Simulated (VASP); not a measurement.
# Si3N4 (I-43d) in VASP: single point with LDA

Aim: the single point of Si3N4 with LDA.

Everything below comes from runs of VASP 6.6.1. Logs are shortened: lines on timing, memory, paths and dates and some standing lists are left out, and cuts for length are marked.

**1. The cell of the first run**

Symmetry: I-43d, No. 220, cubic system. Conventional cell: a = 6.443 Å, b = 6.443 Å, c = 6.443 Å, α = 90.00°, β = 90.00°, γ = 90.00°. Si (site symmetry -4) has 4 N at 1.74 Å within 2.3 Å. N (site symmetry 3) has 3 Si at 1.74 Å within 2.3 Å.

**2. Single point, LDA (strained cell)**

INCAR reads:

```
SYSTEM = Si3N4
ALGO = Normal ; EDIFF = 1E-6
ENCUT = 600 ; GGA_COMPAT = .False.
ISIF = 2 ; ISMEAR = 0
LASPH = .True. ; LCHARG = .False.
LREAL = .False. ; LWAVE = .False.
NBANDS = 45 ; NELM = 120
PREC = Accurate ; SIGMA = 0.02
```

KPOINTS reads:

```
k-points
0
Gamma
  6 6 6
  0 0 0
```

POSCAR reads:

```
Si3N4
1.0
   -3.2212699342      3.2212699342      3.2212699342
    3.2212699342     -3.2212699342      3.2212699342
    3.2212699342      3.2212699342     -3.2212699342
Si N
6 8
Direct
    0.3750000000      0.2500000000      0.6250000000
    0.6250000000      0.3750000000      0.2500000000
    0.8750000000      0.1250000000      0.7500000000
    0.2500000000      0.6250000000      0.3750000000
    0.7500000000      0.8750000000      0.1250000000
    0.1250000000      0.7500000000      0.8750000000
    0.5000000000      1.0000000000      0.0627725936
    0.5627725936      0.5000000000      0.0000000000
    0.9372274064      0.9372274064      0.9372274064
    0.0000000000      0.5627725936      0.5000000000
    0.4372274064      0.4372274064      0.4372274064
    0.0000000000      0.0627725936      0.5000000000
    0.5000000000      0.0000000000      0.5627725936
    0.0627725936      0.5000000000      0.0000000000
```

Potentials or basis: VASP PAW LDA potentials, release 64 (Si, N).

The run is started by

```
$ cat potpaw_LDA.64/Si/POTCAR potpaw_LDA.64/N/POTCAR > POTCAR
$ mpirun -np 1 vasp_std > vasp.out
```

OUTCAR:

```text
SYSTEM = Si3N4
   EDIFF = 1E-6
   ENCUT = 600
   ISIF = 2
   ISMEAR = 0
   LASPH = .True.
   LREAL = .False.
   NELM = 120
   PREC = Accurate

 ion  position               nearest neighbor table
   1  0.375  0.250  0.625-   8 1.74  12 1.74  13 1.74  11 1.74   4 3.01   5 3.01   2 3.01   2 3.01
                             3 3.01   4 3.01   3 3.01   5 3.01
   2  0.625  0.375  0.250-   7 1.74   8 1.74  10 1.74  11 1.74   5 3.01   4 3.01   6 3.01   1 3.01
                             4 3.01   1 3.01   5 3.01   6 3.01
   3  0.875  0.125  0.750-  12 1.74  13 1.74  14 1.74   9 1.74   6 3.01   6 3.01   4 3.01   1 3.01
                             5 3.01   5 3.01   1 3.01   4 3.01
   4  0.250  0.625  0.375-  11 1.74  13 1.74  14 1.74  10 1.74   6 3.01   3 3.01   1 3.01   1 3.01
                             2 3.01   6 3.01   3 3.01   2 3.01
   5  0.750  0.875  0.125-   7 1.74   8 1.74  12 1.74   9 1.74   6 3.01   1 3.01   3 3.01   2 3.01
                             3 3.01   2 3.01   1 3.01   6 3.01
   6  0.125  0.750  0.875-   7 1.74   9 1.74  10 1.74  14 1.74   5 3.01   5 3.01   2 3.01   3 3.01
                             4 3.01   4 3.01   3 3.01   2 3.01
   7  0.500  0.000  0.063-   2 1.74   5 1.74   6 1.74
   8  0.563  0.500  0.000-   1 1.74   2 1.74   5 1.74
   9  0.937  0.937  0.937-   6 1.74   5 1.74   3 1.74
  10  0.000  0.563  0.500-   2 1.74   6 1.74   4 1.74
  11  0.437  0.437  0.437-   4 1.74   2 1.74   1 1.74
  12  0.000  0.063  0.500-   1 1.74   3 1.74   5 1.74
  13  0.500  0.000  0.563-   1 1.74   3 1.74   4 1.74
  14  0.063  0.500  0.000-   3 1.74   4 1.74   6 1.74

  LATTYP: Found a body centered cubic cell.
 ALAT       =     6.4425398684

  Lattice vectors:

 A1 = (  -3.2212699342,   3.2212699342,   3.2212699342)
 A2 = (   3.2212699342,  -3.2212699342,   3.2212699342)
 A3 = (   3.2212699342,   3.2212699342,  -3.2212699342)

Analysis of symmetry for initial positions (statically):
=====================================================================
 Subroutine PRICEL returns:
 Original cell was already a primitive cell.

 Routine SETGRP: Setting up the symmetry group for a
 body centered cubic supercell.

 Subroutine GETGRP returns: Found 24 space group operations
 (whereof  3 operations were pure point group operations)
 out of a pool of 48 trial point group operations.

The static configuration has the point symmetry C_3 .
 The point group associated with its full space group is T_d .

Analysis of symmetry for dynamics (positions and initial velocities):
=====================================================================
 Subroutine PRICEL returns:
 Original cell was already a primitive cell.

[... 141 lines left out ...]
   IMIX   =      4    mixing-type and parameters
     AMIX     =   0.40;   BMIX     =  1.00
     AMIX_MAG =   1.60;   BMIX_MAG =  1.00
  volume/ion in A,a.u.               =       9.55        64.45
  Fermi-wavevector in a.u.,A,eV,Ry     =   1.280622  2.420025 22.313464  1.639993
  Thomas-Fermi vector in A             =   2.413039
   LORBIT       =      0    0 simple, 1 ext, 2 COOP (PROOUT), +10 PAW based schemes
   GGA     = CA    functional components
   LHFCALC =     F    Hartree Fock is set to
   AEXX    =    0.0000 exact exchange contribution
   IVDW    =     0    specifies the selected vdW correction
   LEPSILON=     F    determine dielectric tensor
   LRPA    =     F    only Hartree local field effects (RPA)
 non-spin polarized calculation
 Gauss-broadening in eV      SIGMA  =   0.02
  energy-cutoff  :      600.00
  volume of cell :      133.70
 maximum number of plane-waves:      4508
 NGX is ok and might be reduce to    48

 number of electron      63.9999994 magnetization

 Free energy of the ion-electron system (eV)
  ---------------------------------------------------
  ext. energy  EPLUGINS =         0.00000000
  ---------------------------------------------------
  free energy    TOTEN  =      -125.41830441 eV

  energy without entropy =     -125.41830441  energy(sigma->0) =     -125.41830441

 E-fermi :   7.8998     XC(G=0): -11.7683

 val. band max:        7.7439327324   @ k =   0.3333   0.3333   0.0000
 cond. band min:      11.7205879366   @ k =  -0.1667   0.1667   0.1667
 fundamental gap:      3.9766552041
 Fermi energy:         7.8998487609

 k-point     1 :       0.0000    0.0000    0.0000
  band No.  band energies     occupation
      1     -10.4220      2.00000
      2      -7.4117      2.00000
      3      -7.4117      2.00000
      4      -7.4117      2.00000
      5      -6.8881      2.00000
      6      -6.8881      2.00000
[... 741 lines left out ...]
     43      16.3145      0.00000
     44      16.3145      0.00000
 [bands above 44 left out]

------------------------ aborting loop because EDIFF is reached ----------------------------------------

  FORCE on cell =-STRESS in cart. coord.  units (eV):
  Direction    XX          YY          ZZ          XY          YZ          ZX
  --------------------------------------------------------------------------------------
  -------------------------------------------------------------------------------------
  Total       -2.8416486     -2.8416486     -2.8416486      0.0000000     -0.0000000     -0.0000000
  in kB      -34.0517631    -34.0517631    -34.0517631      0.0000000     -0.0000000     -0.0000000
  external PRESSURE =     -34.0517631 kB  Pullay stress =       0.0000000 kB

 VOLUME and BASIS-vectors are now :
 -----------------------------------------------------------------------------
  energy-cutoff  :      600.00
  volume of cell :      133.70
      direct lattice vectors                 reciprocal lattice vectors
    -3.221269934  3.221269934  3.221269934     0.000000000  0.155218287  0.155218287
     3.221269934 -3.221269934  3.221269934     0.155218287  0.000000000  0.155218287
     3.221269934  3.221269934 -3.221269934     0.155218287  0.155218287  0.000000000

 POSITION                                       TOTAL-FORCE (eV/Angst)
 -----------------------------------------------------------------------------------
      1.61063      2.41595      0.00000        -0.000000      0.000000      0.000000
     -0.00000      1.61063      2.41595        -0.000000      0.000000      0.000000
     -0.00000      4.83190      0.80532        -0.000000      0.000000      0.000000
      2.41595      0.00000      1.61063        -0.000000      0.000000      0.000000
      0.80532     -0.00000      4.83190        -0.000000      0.000000      0.000000
      4.83190      0.80532     -0.00000        -0.000000      0.000000      0.000000
     -1.40843      1.81284      1.40843        -0.001677     -0.001677      0.001677
     -0.20221      0.20221      3.42348         0.001677     -0.001677     -0.001677
      3.01906      3.01906      3.01906         0.001677      0.001677      0.001677
      3.42348     -0.20221      0.20221        -0.001677      0.001677     -0.001677
      1.40843      1.40843      1.40843         0.001677      0.001677      0.001677
      1.81284      1.40843     -1.40843        -0.001677      0.001677     -0.001677
      0.20221      3.42348     -0.20221        -0.001677     -0.001677      0.001677
      1.40843     -1.40843      1.81284         0.001677     -0.001677     -0.001677
 -----------------------------------------------------------------------------------
    total drift:                               -0.000000     -0.000000     -0.000000

  FREE ENERGIE OF THE ION-ELECTRON SYSTEM (eV)
  ---------------------------------------------------
  free  energy   TOTEN  =      -125.4183044134 eV

  energy  without entropy=     -125.4183044134  energy(sigma->0) =     -125.41830441
```

stdout:

```text
POSCAR found type information on POSCAR SiN
 POSCAR found :  2 types and      14 ions
 scaLAPACK will be used
 LDA part: xc-table for (Slater(with rela. corr.)+CA(PZ))
 , standard interpolation
 POSCAR, INCAR and KPOINTS ok, starting setup
 FFT: planning ... GRIDC
 FFT: planning ... GRID_SOFT
 FFT: planning ... GRID
 WAVECAR not read
 entering main loop
```

Run time: 1.9 min. Hardware: 1 thread of Intel Xeon 8481C, shared host; peak memory 0.29 GiB.

Results:

* Free energy: -125.4183 eV
* Pressure: -3.4 GPa
* Band gap on the k mesh: 3.98 eV (least direct gap 4.15 eV)

Forces in eV/Å, atoms in the order of the input:
```
Si   0.000  0.000  0.000
Si   0.000  0.000  0.000
Si   0.000  0.000  0.000
Si   0.000  0.000  0.000
Si   0.000  0.000  0.000
Si   0.000  0.000  0.000
N   -0.002 -0.002  0.002
N    0.002 -0.002 -0.002
N    0.002  0.002  0.002
N   -0.002  0.002 -0.002
N    0.002  0.002  0.002
N   -0.002  0.002 -0.002
N   -0.002 -0.002  0.002
N    0.002 -0.002 -0.002
```

Caveat: the cell differs from its parent crystal (strained cell); the cell stands under tension.
